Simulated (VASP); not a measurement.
# TiSi18N24 (a cell with a defect) (Ti interstitial hop between voids) in VASP: further runs

Runs on TiSi18N24 (a cell with a defect) (Ti interstitial hop between voids). Level: PBE. Tasks: single point.

Everything below comes from runs of VASP 6.6.1. Logs are shortened: lines on timing, memory, paths and dates and some standing lists are left out, and cuts for length are marked.

## Step 1: The cell of the first run

The cell holds a defect, 43 atoms: a = 7.663 Å, b = 7.663 Å, c = 8.778 Å, α = 90.00°, β = 90.00°, γ = 120.00°.

## Step 2: Single point, PBE

INCAR reads:

```
ALGO = Normal ; EDIFF = 1E-6
ENCUT = 520 ; GGA = PE
ISIF = 2 ; ISMEAR = -1
LASPH = True ; LCHARG = False
LREAL = Auto ; LWAVE = False
NBANDS = 129 ; NELECT = 202.0
NELM = 100 ; PREC = Accurate
SIGMA = 0.01
```

KPOINTS reads:

```
Automatic mesh
0
Gamma
  1 1 1
  0.25 0.25 0.25
```

POSCAR reads:

```
TiSi18N24
1.0
    7.6633883300      0.0000000000      0.0000000000
   -3.8316941700      6.6366889800      0.0000000000
    0.0000000000      0.0000000000      8.7784169900
Si N Ti
18 24 1
Direct
    0.2259647319      0.8245646310      0.2488821165
    0.4069261326      0.2318614003      0.0831769556
    0.8207199770      0.5898121807      0.0835262213
    0.1759181067      0.4066667894      0.2480471140
    0.5902481191      0.7662243952      0.2492355971
    0.7668241628      0.1717841537      0.0830891265
    0.2324271929      0.8266272559      0.5854042939
    0.4095071670      0.2375075892      0.4127187173
    0.8227288573      0.5879612578      0.4154222799
    0.1755479939      0.4179635370      0.5858909421
    0.5899572048      0.7611218509      0.5864577868
    0.7658905890      0.1714883737      0.4144181125
    0.2260777395      0.8248705064      0.9185027334
    0.4106185910      0.2358133709      0.7545808097
    0.8213130443      0.5896970631      0.7531919488
    0.1755631856      0.4064040078      0.9192699560
    0.5889002461      0.7644726181      0.9186181300
    0.7686637799      0.1713257926      0.7533289894
    0.3303632132      0.6680224150      0.2548280633
    0.6653375006      0.3296887961      0.0836073293
    0.9653062259      0.6639080140      0.2509007037
    0.2936409687      0.9697936756      0.0842905960
    0.6661462368      0.6970985101      0.0846044339
    0.3371998134      0.3082871604      0.2487777697
    0.0297108668      0.3274783565      0.0841338479
    0.6971408150      0.0273006616      0.2508434041
    0.3347068299      0.6728160704      0.5830422508
    0.6659532569      0.3291633835      0.4201463663
    0.9668898127      0.6772792900      0.5845993652
    0.2798457920      0.9722125023      0.4201326964
    0.6746994142      0.7032752347      0.4192628357
    0.3227755936      0.2960052830      0.5839051626
    0.0320862172      0.3160158637      0.4198083782
    0.7206962063      0.0267836869      0.5833053962
    0.3293825343      0.6674471281      0.9149536880
    0.6672230411      0.3288796577      0.7466809799
    0.9651186308      0.6655499472      0.9172121818
    0.2874966389      0.9721538887      0.7492606022
    0.6602712980      0.6891031076      0.7515454105
    0.3345362168      0.3049966642      0.9178061385
    0.0320384745      0.3220168983      0.7496652309
    0.6979471269      0.0262303990      0.9166412360
    0.0268220843      0.0295501267      0.5485238404
```

Potentials or basis: VASP PAW PBE potentials, release 64 (Si, N, Ti_sv).

On the command line:

```sh
$ cat potpaw_PBE.64/Si/POTCAR potpaw_PBE.64/N/POTCAR potpaw_PBE.64/Ti_sv/POTCAR > POTCAR
$ mpirun -np 1 vasp_std > vasp.out
```

OUTCAR:

```text
EDIFF = 1E-6
   ENCUT = 520
   GGA = PE
   ISIF = 2
   ISMEAR = -1
   LASPH = True
   LREAL = Auto
   NELECT = 202.0
   NELM = 100
   PREC = Accurate

 ion  position               nearest neighbor table
   1  0.226  0.825  0.249-  22 1.74  19 1.74  21 1.75  30 1.80  13 2.90   7 2.95   4 3.03   5 3.04
                             9 3.06   3 3.07   2 3.07   8 3.10
   2  0.407  0.232  0.083-  20 1.73  40 1.74  22 1.74  24 1.75  14 2.88   8 2.89   3 2.98   6 3.01
                            16 3.06   4 3.07  13 3.07   1 3.07
   3  0.821  0.590  0.084-  20 1.74  37 1.75  23 1.75  21 1.75  15 2.90   9 2.91   2 2.98   6 3.02
                            13 3.07   1 3.07  17 3.07   5 3.07
   4  0.176  0.407  0.248-  25 1.74  24 1.74  19 1.75  33 1.79  16 2.89  10 2.97   5 2.99   1 3.03
                             8 3.05   2 3.07   6 3.09  12 3.10
   5  0.590  0.766  0.249-  23 1.74  26 1.74  19 1.74  31 1.79  17 2.90  11 2.96   4 2.99   1 3.04
                            12 3.06   6 3.07   3 3.07   9 3.10
   6  0.767  0.172  0.083-  20 1.74  42 1.75  25 1.75  26 1.76  18 2.89  12 2.91   2 3.01   3 3.02
                             5 3.07  17 3.07  16 3.08   4 3.09
   7  0.232  0.827  0.585-  27 1.71  38 1.74  30 1.75  29 1.77  43 2.73  13 2.92  10 2.94   1 2.95
                            11 3.02  14 3.10  15 3.11   9 3.11   8 3.13
   8  0.410  0.238  0.413-  24 1.72  28 1.73  30 1.76  32 1.79  43 2.81   2 2.89   9 2.96  14 3.00
                            12 3.02   4 3.05   1 3.10   7 3.13
   9  0.823  0.588  0.415-  21 1.73  28 1.73  31 1.75  29 1.77   3 2.91   8 2.96  15 2.97  12 3.00
[... 17 lines left out ...]
  18  0.769  0.171  0.753-  42 1.73  36 1.73  41 1.75  34 1.78   6 2.89  12 2.98  14 3.02  15 3.02
                            17 3.07  16 3.08  10 3.09  11 3.10
  19  0.330  0.668  0.255-   5 1.74   1 1.74   4 1.75
  20  0.665  0.330  0.084-   2 1.73   6 1.74   3 1.74
  21  0.965  0.664  0.251-   9 1.73   1 1.75   3 1.75
  22  0.294  0.970  0.084-   1 1.74   2 1.74  13 1.74
  23  0.666  0.697  0.085-   5 1.74  17 1.75   3 1.75
  24  0.337  0.308  0.249-   8 1.72   4 1.74   2 1.75
  25  0.030  0.327  0.084-   4 1.74  16 1.74   6 1.75
  26  0.697  0.027  0.251-  12 1.73   5 1.74   6 1.76
  27  0.335  0.673  0.583-  10 1.71   7 1.71  11 1.72
  28  0.666  0.329  0.420-  12 1.72   8 1.73   9 1.73
  29  0.967  0.677  0.585-   7 1.77  15 1.77   9 1.77
  30  0.280  0.972  0.420-   7 1.75   8 1.76   1 1.80
  31  0.675  0.703  0.419-  11 1.75   9 1.75   5 1.79
  32  0.323  0.296  0.584-   8 1.79  10 1.79  14 1.79  43 2.19
  33  0.032  0.316  0.420-  10 1.76  12 1.77   4 1.79
  34  0.721  0.027  0.583-  11 1.76  12 1.78  18 1.78
  35  0.329  0.667  0.915-  17 1.74  16 1.74  13 1.74
  36  0.667  0.329  0.747-  14 1.73  18 1.73  15 1.74
  37  0.965  0.666  0.917-  15 1.73  13 1.75   3 1.75
  38  0.287  0.972  0.749-   7 1.74  14 1.75  13 1.78
  39  0.660  0.689  0.752-  11 1.73  15 1.74  17 1.76
  40  0.335  0.305  0.918-  14 1.73  16 1.74   2 1.74
  41  0.032  0.322  0.750-  10 1.73  18 1.75  16 1.77
  42  0.698  0.026  0.917-  18 1.73  17 1.75   6 1.75
  43  0.027  0.030  0.549-  32 2.19  10 2.62   7 2.73   8 2.81  11 2.94  12 2.96

  LATTYP: Found a hexagonal cell.
 ALAT       =     7.6633883300
 C/A-ratio  =     1.1455007383

  Lattice vectors:

 A1 = (   7.6633883300,   0.0000000000,   0.0000000000)
 A2 = (  -3.8316941700,   6.6366889800,   0.0000000000)
 A3 = (   0.0000000000,   0.0000000000,   8.7784169900)

Analysis of symmetry for initial positions (statically):
=====================================================================
 Subroutine PRICEL returns:
 Original cell was already a primitive cell.

 Routine SETGRP: Setting up the symmetry group for a
 hexagonal supercell.

 Subroutine GETGRP returns: Found  1 space group operations
 (whereof  1 operations were pure point group operations)
 out of a pool of 24 trial point group operations.

The static configuration has the point symmetry C_1 .

Analysis of symmetry for dynamics (positions and initial velocities):
=====================================================================
 Subroutine PRICEL returns:
 Original cell was already a primitive cell.

 Routine SETGRP: Setting up the symmetry group for a
 hexagonal supercell.

 Subroutine GETGRP returns: Found  1 space group operations
 (whereof  1 operations were pure point group operations)
 out of a pool of 24 trial point group operations.

The dynamic configuration has the point symmetry C_1 .

 Subroutine INISYM returns: Found  1 space group operations
 (whereof  1 operations are pure point group operations),
 and found     1 'primitive' translations

[... 102 lines left out ...]
                42          42
                43          43

----------------------------------------------------------------------------------------

 KPOINTS: Automatic mesh

Automatic generation of k-mesh.
 Grid dimensions read from file:
 generate k-points for:    1    1    1

 Generating k-lattice:

  Cartesian coordinates                     Fractional coordinates (reciprocal lattice)
     0.130490582  0.075338772  0.000000000     1.000000000  0.000000000  0.000000000
     0.000000000  0.150677545  0.000000000     0.000000000  1.000000000  0.000000000
     0.000000000  0.000000000  0.113915755     0.000000000  0.000000000  1.000000000

  Length of vectors
     0.150677545  0.150677545  0.113915755

  Shift w.r.t. Gamma in fractional coordinates (k-lattice)
     0.250000000  0.250000000  0.250000000

 Subroutine IBZKPT returns following result:
 ===========================================

 Found      6 irreducible k-points:

 Following reciprocal coordinates:
            Coordinates               Weight
  0.250000  0.250000  0.250000      2.000000
 -0.250000  0.500000  0.250000      2.000000
  0.500000  0.250000  0.250000      2.000000
 -0.250000 -0.250000  0.250000      2.000000
  0.250000  0.500000  0.250000      2.000000
  0.500000 -0.250000  0.250000      2.000000
   k-points           NKPTS =      6   k-points in BZ     NKDIM =      6   number of bands    NBANDS=    129
   number of dos      NEDOS =    301   number of ions     NIONS =     43
   total plane-waves  NPLWV = 252000
   dimension x,y,z NGX =    60 NGY =   60 NGZ =   70
   dimension x,y,z NGXF=   120 NGYF=  120 NGZF=  140
   ions per type =              18  24   1
   NGX,Y,Z   is equivalent  to a cutoff of  13.02, 13.02, 13.26 a.u.
   NGXF,Y,Z  is equivalent  to a cutoff of  26.03, 26.03, 26.51 a.u.
 SYSTEM =  unknown system
   PREC   = accura    normal or accurate (medium, high low for compatibility)
   ISTART =      0    job   : 0-new  1-cont  2-samecut
   ICHARG =      2    charge: 1-file 2-atom 10-const
   ISPIN  =      1    spin polarized calculation?
   LNONCOLLINEAR =      F non collinear calculations
   LSORBIT =      F    spin-orbit coupling
   LASPH  =      T    aspherical Exc in radial PAW
   ENCUT  =  520.0 eV  38.22 Ry    6.18 a.u.  14.25 14.25 16.32*2*pi/ulx,y,z
   NELM   =    100;   NELMIN=  2; NELMDL= -5     # of ELM steps
   EDIFF  = 0.1E-05   stopping-criterion for ELM
   LREAL  =      T    real-space projection
   EDIFFG = 0.1E-04   stopping-criterion for IOM
   NSW    =      0    number of steps for IOM
   IBRION =     -1    ionic relax: 0-MD 1-quasi-New 2-CG
   NFREE  =      0    steps in history (QN), initial steepest desc. (CG)
   ISIF   =      2    stress and relaxation
   ISYM   =      2    0-nonsym 1-usesym 2-fastsym
   POTIM  = 0.5000    time-step for ionic-motion
   TEBEG  =    0.0;   TEEND  =   0.0 temperature during run
   PSTRESS=    0.0 pullay stress
   NELECT =     202.0000    total number of electrons
   NUPDOWN=      -1.0000    fix difference up-down
   EMIN   =  10.00;   EMAX   =-10.00  energy-range for DOS
   EFERMI =   0.00;   METHOD = LEGACY
   ISMEAR =    -1;   SIGMA  =   0.01  broadening in eV -4-tet -1-fermi 0-gaus
   EFERMI_NEDOS =   21; number of points for ismear=-14 and -15
   IALGO  =     38    algorithm
   IMIX   =      4    mixing-type and parameters
     AMIX     =   0.40;   BMIX     =  1.00
     AMIX_MAG =   1.60;   BMIX_MAG =  1.00
  volume/ion in A,a.u.               =      10.38        70.07
  Fermi-wavevector in a.u.,A,eV,Ry     =   1.256789  2.374987 21.490663  1.579519
  Thomas-Fermi vector in A             =   2.390480
   LORBIT       =      0    0 simple, 1 ext, 2 COOP (PROOUT), +10 PAW based schemes
   GGA     = PE    functional components
   LHFCALC =     F    Hartree Fock is set to
   AEXX    =    0.0000 exact exchange contribution
   IVDW    =     0    specifies the selected vdW correction
   LEPSILON=     F    determine dielectric tensor
   LRPA    =     F    only Hartree local field effects (RPA)
 non-spin polarized calculation
  energy-cutoff  :      520.00
  volume of cell :      446.47
 maximum number of plane-waves:     12026
 NGX is ok and might be reduce to    60
   NGX = 29   NGY = 29   NGZ = 33

 number of electron     202.0000007 magnetization

 Free energy of the ion-electron system (eV)
  ---------------------------------------------------
  ext. energy  EPLUGINS =         0.00000000
  ---------------------------------------------------
  free energy    TOTEN  =      -365.86790086 eV

  energy without entropy =     -365.85429440  energy(sigma->0) =     -365.86109763

 E-fermi :   9.2554     XC(G=0): -10.9184

 val. band max:        9.2432315069   @ k =   0.2500   0.2500   0.2500
 cond. band min:       9.2590703784   @ k =   0.2500   0.5000   0.2500
 fundamental gap:      0.0158388715
 Fermi energy:         9.2554244339

 k-point     1 :       0.2500    0.2500    0.2500
  band No.  band energies     occupation
      1     -48.6822      2.00000
      2     -25.4193      2.00000
      3     -24.9474      2.00000
      4     -24.6748      2.00000
      5     -10.6867      2.00000
      6     -10.2256      2.00000
[... 685 lines left out ...]
    112      12.3817      0.00000
    113      12.4602      0.00000
 [bands above 113 left out]

------------------------ aborting loop because EDIFF is reached ----------------------------------------

  FORCE on cell =-STRESS in cart. coord.  units (eV):
  Direction    XX          YY          ZZ          XY          YZ          ZX
  --------------------------------------------------------------------------------------
  -------------------------------------------------------------------------------------
  Total      -19.1081308    -16.5758844    -19.4953172      2.6849492     -0.8638931     -0.2289536
  in kB      -68.5709681    -59.4838111    -69.9604159      9.6351427     -3.1001456     -0.8216172
  external PRESSURE =     -66.0050650 kB  Pullay stress =       0.0000000 kB

 VOLUME and BASIS-vectors are now :
 -----------------------------------------------------------------------------
  energy-cutoff  :      520.00
  volume of cell :      446.47
      direct lattice vectors                 reciprocal lattice vectors
     7.663388330  0.000000000  0.000000000     0.130490582  0.075338772  0.000000000
    -3.831694170  6.636688980  0.000000000     0.000000000  0.150677545  0.000000000
     0.000000000  0.000000000  8.778416990     0.000000000  0.000000000  0.113915755

 POSITION                                       TOTAL-FORCE (eV/Angst)
 -----------------------------------------------------------------------------------
     -1.42782      5.47238      2.18479        -0.067929     -0.116672      0.011056
      2.23001      1.53879      0.73016        -0.032577      0.089982     -0.018280
      4.02952      3.91440      0.73323         0.023876     -0.014070      0.004149
     -0.21009      2.69892      2.17746        -0.034239      0.037275      0.020664
      1.58736      5.08519      2.18789         0.069384     -0.059412      0.043247
      5.21825      1.14008      0.72939         0.096210      0.103133      0.003117
[... 35 lines left out ...]
      5.24813      0.17408      8.04666        -0.006688      0.081670      0.016204
      0.09232      0.19612      4.81517        -0.273560     -0.289799     -0.845005
 -----------------------------------------------------------------------------------
    total drift:                               -0.000705     -0.004219     -0.003412

  FREE ENERGIE OF THE ION-ELECTRON SYSTEM (eV)
  ---------------------------------------------------
  free  energy   TOTEN  =      -365.8679008589 eV

  energy  without entropy=     -365.8542943984  energy(sigma->0) =     -365.86109763
```

Run time: 13 min. Hardware: 1 thread of Intel Xeon 6975P-C (Granite Rapids), shared host; peak memory 0.65 GiB.

Results:

```yaml
Free_energy: -365.8679 eV
Largest_force: 0.934 eV/Å
```

Forces in eV/Å, atoms in the order of the input:
```
Si  -0.068 -0.117  0.011
Si  -0.033  0.090 -0.018
Si   0.024 -0.014  0.004
Si  -0.034  0.037  0.021
Si   0.069 -0.059  0.043
Si   0.096  0.103  0.003
Si  -0.025 -0.091  0.069
Si  -0.080  0.069  0.060
Si   0.026 -0.034  0.006
Si   0.087  0.003  0.018
Si   0.040 -0.037  0.063
Si   0.041  0.070  0.016
Si  -0.048 -0.100  0.015
Si  -0.037  0.078 -0.043
Si  -0.013 -0.019  0.047
Si  -0.010  0.024  0.028
Si   0.038 -0.091  0.023
Si   0.030  0.096  0.017
N   -0.021 -0.013  0.019
N    0.025  0.019  0.005
N    0.110  0.104  0.016
N    0.043 -0.068  0.039
N   -0.020  0.017  0.012
N    0.030 -0.016  0.032
N   -0.095 -0.093  0.025
N   -0.028  0.112  0.006
N   -0.014 -0.071 -0.018
N   -0.017  0.034  0.004
N    0.088  0.180 -0.031
N    0.013 -0.079  0.025
N    0.077  0.214 -0.004
N    0.037 -0.041  0.043
N   -0.054 -0.104  0.039
N   -0.135  0.107  0.004
N   -0.030 -0.019  0.033
N    0.030  0.021  0.027
N    0.098  0.109  0.013
N    0.195 -0.092  0.069
N   -0.034 -0.019  0.049
N    0.001 -0.073  0.023
N   -0.121 -0.028  0.014
N   -0.007  0.082  0.016
Ti  -0.274 -0.290 -0.845
```

Caveat: the k points lie up to 0.95 Å⁻¹ apart; the cell carries a net charge on a neutralising background, which shifts energy and pressure; the cell is charged against a uniform background, so pressure and absolute levels hang on convention.

(Continued in part 2 of 2.)
